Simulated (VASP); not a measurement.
# P2I3 (Pn-3m) in VASP: single point with PBE

Aim: the single point of P2I3 with PBE.

Everything below comes from runs of VASP 6.6.1. Logs are shortened: lines on timing, memory, paths and dates and some standing lists are left out, and cuts for length are marked.

## (1) The cell of the first run

Symmetry: Pn-3m, No. 224, cubic system. The conventional cell has a = 6.989 Å, b = 6.989 Å, c = 6.989 Å, α = 90.00°, β = 90.00°, γ = 90.00°. Within 4.0 Å of I (site symmetry -42m) lie 4 P at 3.03 Å and 4 I at 3.49 Å. Within 4.0 Å of P (site symmetry -3m) lie 6 I at 3.03 Å.

## (2) Single point, PBE

The input, INCAR:

```
ALGO     = Normal         # electronic algorithm
EDIFF    = 1E-6           # SCF threshold, eV
ENCUT    = 500            # plane-wave cutoff, eV
GGA      = PE             # functional
GGA_COMPAT= F            
ISIF     = 2              # what is computed and relaxed
ISMEAR   = -1             # smearing method
LASPH    = T              # aspherical terms in the spheres
LCHARG   = F              # write CHGCAR
LREAL    = F              # projectors in reciprocal space
LWAVE    = F              # write WAVECAR
NBANDS   = 42             # bands
NELM     = 120            # most SCF steps
PREC     = Accurate       # precision mode
SIGMA    = 0.1            # smearing width, eV
```

The input, KPOINTS:

```
k-points
0
Gamma
  3 3 3
```

The input, POSCAR:

```
P2I3
1.0
    6.9890230000      0.0000000000      0.0000000000
    0.0000000000      6.9890230000      0.0000000000
    0.0000000000      0.0000000000      6.9890230000
I P
6 4
Direct
    0.0000000000      0.5000000000      0.5000000000
    0.0000000000      0.5000000000      0.0000000000
    0.5000000000      0.0000000000      0.5000000000
    0.0000000000      0.0000000000      0.5000000000
    0.5000000000      0.0000000000      0.0000000000
    0.5000000000      0.5000000000      0.0000000000
    0.2500000000      0.2500000000      0.2500000000
    0.2500000000      0.7500000000      0.7500000000
    0.7500000000      0.7500000000      0.2500000000
    0.7500000000      0.2500000000      0.7500000000
```

Potentials or basis: VASP PAW PBE potentials, release 64 (I, P).

Command:

```console
$ cat potpaw_PBE.64/I/POTCAR potpaw_PBE.64/P/POTCAR > POTCAR
$ mpirun -np 1 vasp_std > vasp.out
```

OUTCAR:

```text
EDIFF = 1E-6
   ENCUT = 500
   GGA = PE
   ISIF = 2
   ISMEAR = -1
   LASPH = T
   LREAL = F
   NELM = 120
   PREC = Accurate

 ion  position               nearest neighbor table
   1  0.000  0.500  0.500-   7 3.03   8 3.03   9 3.03  10 3.03   2 3.49   4 3.49   2 3.49   4 3.49

   2  0.000  0.500  0.000-   7 3.03   8 3.03   9 3.03  10 3.03   1 3.49   6 3.49   1 3.49   6 3.49

   3  0.500  0.000  0.500-   7 3.03   8 3.03   9 3.03  10 3.03   4 3.49   5 3.49   5 3.49   4 3.49

   4  0.000  0.000  0.500-   7 3.03   8 3.03   9 3.03  10 3.03   1 3.49   3 3.49   1 3.49   3 3.49

   5  0.500  0.000  0.000-   7 3.03   8 3.03   9 3.03  10 3.03   3 3.49   6 3.49   3 3.49   6 3.49

   6  0.500  0.500  0.000-   7 3.03   8 3.03   9 3.03  10 3.03   2 3.49   5 3.49   5 3.49   2 3.49

   7  0.250  0.250  0.250-   1 3.03   2 3.03   3 3.03   4 3.03   5 3.03   6 3.03
   8  0.250  0.750  0.750-   1 3.03   2 3.03   3 3.03   4 3.03   5 3.03   6 3.03
   9  0.750  0.750  0.250-   1 3.03   2 3.03   3 3.03   4 3.03   5 3.03   6 3.03
  10  0.750  0.250  0.750-   1 3.03   2 3.03   3 3.03   4 3.03   5 3.03   6 3.03

  LATTYP: Found a simple cubic cell.
 ALAT       =     6.9890230000

  Lattice vectors:

 A1 = (   6.9890230000,   0.0000000000,   0.0000000000)
 A2 = (   0.0000000000,   6.9890230000,   0.0000000000)
 A3 = (   0.0000000000,   0.0000000000,   6.9890230000)

Analysis of symmetry for initial positions (statically):
=====================================================================
 Subroutine PRICEL returns:
 Original cell was already a primitive cell.

 Routine SETGRP: Setting up the symmetry group for a
 simple cubic supercell.

 Subroutine GETGRP returns: Found 48 space group operations
 (whereof 24 operations were pure point group operations)
 out of a pool of 48 trial point group operations.

The static configuration has the point symmetry T_d .
 The point group associated with its full space group is O_h .

Analysis of symmetry for dynamics (positions and initial velocities):
=====================================================================
 Subroutine PRICEL returns:
 Original cell was already a primitive cell.

 Routine SETGRP: Setting up the symmetry group for a
 simple cubic supercell.

 Subroutine GETGRP returns: Found 48 space group operations
 (whereof 24 operations were pure point group operations)
 out of a pool of 48 trial point group operations.

The dynamic configuration has the point symmetry T_d .
 The point group associated with its full space group is O_h .

 Subroutine INISYM returns: Found 48 space group operations
 (whereof 24 operations are pure point group operations),
 and found     1 'primitive' translations

----------------------------------------------------------------------------------------

                                     Primitive cell

  volume of cell :     341.3889

  direct lattice vectors                    reciprocal lattice vectors
     6.989023000  0.000000000  0.000000000     0.143081515  0.000000000  0.000000000
     0.000000000  6.989023000  0.000000000     0.000000000  0.143081515  0.000000000
     0.000000000  0.000000000  6.989023000     0.000000000  0.000000000  0.143081515

  length of vectors
     6.989023000  6.989023000  6.989023000     0.143081515  0.143081515  0.143081515

  position of ions in fractional coordinates (direct lattice)
     0.000000000  0.500000000  0.500000000
     0.000000000  0.500000000  0.000000000
     0.500000000  0.000000000  0.500000000
     0.000000000  0.000000000  0.500000000
     0.500000000  0.000000000  0.000000000
     0.500000000  0.500000000  0.000000000
     0.250000000  0.250000000  0.250000000
     0.250000000  0.750000000  0.750000000
     0.750000000  0.750000000  0.250000000
     0.750000000  0.250000000  0.750000000

  ion indices of the primitive-cell ions
   primitive index   ion index
                 1           1
                 2           2
                 3           3
                 4           4
                 5           5
                 6           6
                 7           7
                 8           8
                 9           9
                10          10

----------------------------------------------------------------------------------------

 KPOINTS: k-points

Automatic generation of k-mesh.
 Grid dimensions read from file:
 generate k-points for:    3    3    3

 Generating k-lattice:

  Cartesian coordinates                     Fractional coordinates (reciprocal lattice)
     0.047693838  0.000000000  0.000000000     0.333333333  0.000000000  0.000000000
     0.000000000  0.047693838  0.000000000     0.000000000  0.333333333  0.000000000
     0.000000000  0.000000000  0.047693838     0.000000000  0.000000000  0.333333333

  Length of vectors
     0.047693838  0.047693838  0.047693838

  Shift w.r.t. Gamma in fractional coordinates (k-lattice)
     0.000000000  0.000000000  0.000000000

 Subroutine IBZKPT returns following result:
 ===========================================

 Found      4 irreducible k-points:

 Following reciprocal coordinates:
            Coordinates               Weight
  0.000000  0.000000  0.000000      1.000000
  0.333333  0.000000  0.000000      6.000000
  0.333333  0.333333  0.000000     12.000000
  0.333333  0.333333  0.333333      8.000000
   k-points           NKPTS =      4   k-points in BZ     NKDIM =      4   number of bands    NBANDS=     42
   number of dos      NEDOS =    301   number of ions     NIONS =     10
   total plane-waves  NPLWV = 157464
   dimension x,y,z NGX =    54 NGY =   54 NGZ =   54
   dimension x,y,z NGXF=   108 NGYF=  108 NGZF=  108
   ions per type =               6   4
   NGX,Y,Z   is equivalent  to a cutoff of  12.84, 12.84, 12.84 a.u.
   NGXF,Y,Z  is equivalent  to a cutoff of  25.69, 25.69, 25.69 a.u.
 SYSTEM =  unknown system
   PREC   = accura    normal or accurate (medium, high low for compatibility)
   ISTART =      0    job   : 0-new  1-cont  2-samecut
   ICHARG =      2    charge: 1-file 2-atom 10-const
   ISPIN  =      1    spin polarized calculation?
   LNONCOLLINEAR =      F non collinear calculations
   LSORBIT =      F    spin-orbit coupling
   LASPH  =      T    aspherical Exc in radial PAW
   ENCUT  =  500.0 eV  36.75 Ry    6.06 a.u.  12.74 12.74 12.74*2*pi/ulx,y,z
   NELM   =    120;   NELMIN=  2; NELMDL= -5     # of ELM steps
   EDIFF  = 0.1E-05   stopping-criterion for ELM
   LREAL  =      F    real-space projection
   EDIFFG = 0.1E-04   stopping-criterion for IOM
   NSW    =      0    number of steps for IOM
   IBRION =     -1    ionic relax: 0-MD 1-quasi-New 2-CG
   NFREE  =      0    steps in history (QN), initial steepest desc. (CG)
   ISIF   =      2    stress and relaxation
   ISYM   =      2    0-nonsym 1-usesym 2-fastsym
   POTIM  = 0.5000    time-step for ionic-motion
   TEBEG  =    0.0;   TEEND  =   0.0 temperature during run
   PSTRESS=    0.0 pullay stress
   NELECT =      62.0000    total number of electrons
   NUPDOWN=      -1.0000    fix difference up-down
   EMIN   =  10.00;   EMAX   =-10.00  energy-range for DOS
   EFERMI =   0.00;   METHOD = LEGACY
   ISMEAR =    -1;   SIGMA  =   0.10  broadening in eV -4-tet -1-fermi 0-gaus
   EFERMI_NEDOS =   21; number of points for ismear=-14 and -15
   IALGO  =     38    algorithm
   IMIX   =      4    mixing-type and parameters
     AMIX     =   0.40;   BMIX     =  1.00
     AMIX_MAG =   1.60;   BMIX_MAG =  1.00
  volume/ion in A,a.u.               =      34.14       230.38
  Fermi-wavevector in a.u.,A,eV,Ry     =   0.927091  1.751948 11.694171  0.859497
  Thomas-Fermi vector in A             =   2.053123
   LORBIT       =      0    0 simple, 1 ext, 2 COOP (PROOUT), +10 PAW based schemes
   GGA     = PE    functional components
   LHFCALC =     F    Hartree Fock is set to
   AEXX    =    0.0000 exact exchange contribution
   IVDW    =     0    specifies the selected vdW correction
   LEPSILON=     F    determine dielectric tensor
   LRPA    =     F    only Hartree local field effects (RPA)
 non-spin polarized calculation
  energy-cutoff  :      500.00
  volume of cell :      341.39
 maximum number of plane-waves:      8709
 NGX is ok and might be reduce to    54

 number of electron      62.0000000 magnetization

 Free energy of the ion-electron system (eV)
  ---------------------------------------------------
  ext. energy  EPLUGINS =         0.00000000
  ---------------------------------------------------
  free energy    TOTEN  =       -22.43748403 eV

  energy without entropy =      -22.26651528  energy(sigma->0) =      -22.35199966

 E-fermi :   4.2952     XC(G=0):  -8.3107

 val. band max:        4.2307135912   @ k =   0.3333   0.3333   0.0000
 cond. band min:       4.3858305194   @ k =   0.3333   0.3333   0.0000
 fundamental gap:      0.1551169282
 Fermi energy:         4.2951638249

 k-point     1 :       0.0000    0.0000    0.0000
  band No.  band energies     occupation
      1     -10.4693      2.00000
      2      -9.6236      2.00000
      3      -9.6236      2.00000
      4      -8.7186      2.00000
      5      -8.7186      2.00000
      6      -8.4014      2.00000
[... 34 lines left out ...]
     41       7.7128      0.00000
     42       8.8053      0.00000

 k-point     2 :       0.3333    0.0000    0.0000
  band No.  band energies     occupation
      1     -10.2839      2.00000
      2      -9.8606      2.00000
      3      -9.4333      2.00000
      4      -8.9880      2.00000
      5      -8.6799      2.00000
      6      -8.5474      2.00000
[... 34 lines left out ...]
     41       8.3701      0.00000
     42       9.1812      0.00000

 k-point     3 :       0.3333    0.3333    0.0000
  band No.  band energies     occupation
      1     -10.1107      2.00000
      2      -9.8077      2.00000
      3      -9.4867      2.00000
      4      -9.1447      2.00000
      5      -8.7873      2.00000
      6      -8.7022      2.00000
[... 34 lines left out ...]
     41       8.7910      0.00000
     42       9.2693      0.00000

 k-point     4 :       0.3333    0.3333    0.3333
  band No.  band energies     occupation
      1      -9.9392      2.00000
      2      -9.6112      2.00000
      3      -9.6112      2.00000
      4      -9.0942      2.00000
      5      -9.0942      2.00000
      6      -8.9199      2.00000
[... 34 lines left out ...]
     41       9.0942      0.00000
     42       9.5094      0.00000

------------------------ aborting loop because EDIFF is reached ----------------------------------------

  FORCE on cell =-STRESS in cart. coord.  units (eV):
  Direction    XX          YY          ZZ          XY          YZ          ZX
  --------------------------------------------------------------------------------------
  -------------------------------------------------------------------------------------
  Total        1.4032359      1.4032359      1.4032359      0.0000000     -0.0000000      0.0000000
  in kB        6.5855472      6.5855472      6.5855472      0.0000000     -0.0000000      0.0000000
  external PRESSURE =       6.5855472 kB  Pullay stress =       0.0000000 kB

 VOLUME and BASIS-vectors are now :
 -----------------------------------------------------------------------------
  energy-cutoff  :      500.00
  volume of cell :      341.39
      direct lattice vectors                 reciprocal lattice vectors
     6.989023000  0.000000000  0.000000000     0.143081515  0.000000000  0.000000000
     0.000000000  6.989023000  0.000000000     0.000000000  0.143081515  0.000000000
     0.000000000  0.000000000  6.989023000     0.000000000  0.000000000  0.143081515

 POSITION                                       TOTAL-FORCE (eV/Angst)
 -----------------------------------------------------------------------------------
      0.00000      3.49451      3.49451         0.000000      0.000000      0.000000
      0.00000      3.49451      0.00000         0.000000      0.000000     -0.000000
      3.49451      0.00000      3.49451        -0.000000      0.000000      0.000000
      0.00000      0.00000      3.49451         0.000000     -0.000000      0.000000
      3.49451      0.00000      0.00000         0.000000      0.000000     -0.000000
      3.49451      3.49451      0.00000         0.000000      0.000000      0.000000
      1.74726      1.74726      1.74726        -0.000000      0.000000     -0.000000
      1.74726      5.24177      5.24177         0.000000     -0.000000      0.000000
      5.24177      5.24177      1.74726        -0.000000      0.000000     -0.000000
      5.24177      1.74726      5.24177        -0.000000     -0.000000     -0.000000
 -----------------------------------------------------------------------------------
    total drift:                               -0.000000     -0.000000     -0.000000

  FREE ENERGIE OF THE ION-ELECTRON SYSTEM (eV)
  ---------------------------------------------------
  free  energy   TOTEN  =       -22.4374840333 eV

  energy  without entropy=      -22.2665152834  energy(sigma->0) =      -22.35199966
```

Run time: 1.7 min. Hardware: 1 thread of Intel Xeon 8481C, shared host; peak memory 0.4 GiB.

Results:

* Free energy: -22.4375 eV
* Pressure: 0.7 GPa
* Band gap on the k mesh: 0.16 eV

Levels at points of the mesh, in eV from the valence-band top:
```tsv
k point	band 27	band 28	band 29	band 30	band 31	band 32	band 33	band 34	band 35	band 36
(0.00, 0.00, 0.00)	-0.99	-0.99	-0.99	-0.46	-0.46	0.16	0.16	0.16	1.35	1.35
```

Caveat: spin-orbit coupling is left out, which moves the levels of the heavy elements; an odd mesh through Γ misses points on the zone boundary, where band edges can lie.
